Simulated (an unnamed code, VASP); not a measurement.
GaN in VASP and in the unnamed code

```
Ga N
1.0
     3.05185    0.04206    0.00581
    -1.48950    2.91368   -0.02839
     0.00944   -0.04780    4.79650
Ga N
2 2
Direct
  0.34053 0.67603 0.99608
  0.64400 0.31914 0.50661
  0.35297 0.67239 0.37364
  0.66249 0.33244 0.87367
```

Change from the starting cell: all atoms moved at random (sigma 0.03 Å a component), cell strained at random (sigma 0.03).

Alike in both runs: task single point; functional PBE; k mesh 12 × 12 × 6; occupations gaussian, width 0.05 eV; no spin polarisation.

|  | VASP | unnamed code |
| --- | --- | --- |
| version | VASP 6.6.1 | unnamed code |
| potentials or method | VASP PAW PBE potentials, release 64 (Ga_d, N), cutoff 520 eV | scalar-relativistic, plane waves, PAW |
| valence electrons in the cell | 36 | 36 |

The unnamed code gave:

* gap on the k mesh at the Fermi level (eV): 1.89
* least direct gap on the mesh (eV): 1.89
* pressure (GPa): 24.2
* traceless stress, the component that is largest in VASP (GPa): 32.24
* rms of the force components (eV/Å): 1.485

Task: Which values does VASP return?

Result: gap on the k mesh at the Fermi level (eV): 1.90; least direct gap on the mesh (eV): 1.90; pressure (GPa): 24.0; traceless stress, the component that is largest in VASP (GPa): 31.89; rms of the force components (eV/Å): 1.451.

Atom by atom the forces differ by 0.035 eV/Å (rms over components).

Time and hardware:

|  | VASP | unnamed code |
| --- | --- | --- |
| wall time | not given | 23 s |
| run on | 1 core | 2 threads |
| processor | Intel Xeon 6975P-C | AMD EPYC 7R43 (Zen 3) |
| launch command | `mpirun -np 1 vasp_std > vasp.out` | `dft run input.yaml --threads 2 --pin off --max-ram 5120MiB --backend cpu --events-out ev --progress --plain --runs-dir out` |

Each run was timed once on a shared host, so it is rough. A time includes anything else that the run computed. The unnamed code was a development build. These times show the scale of the cost.
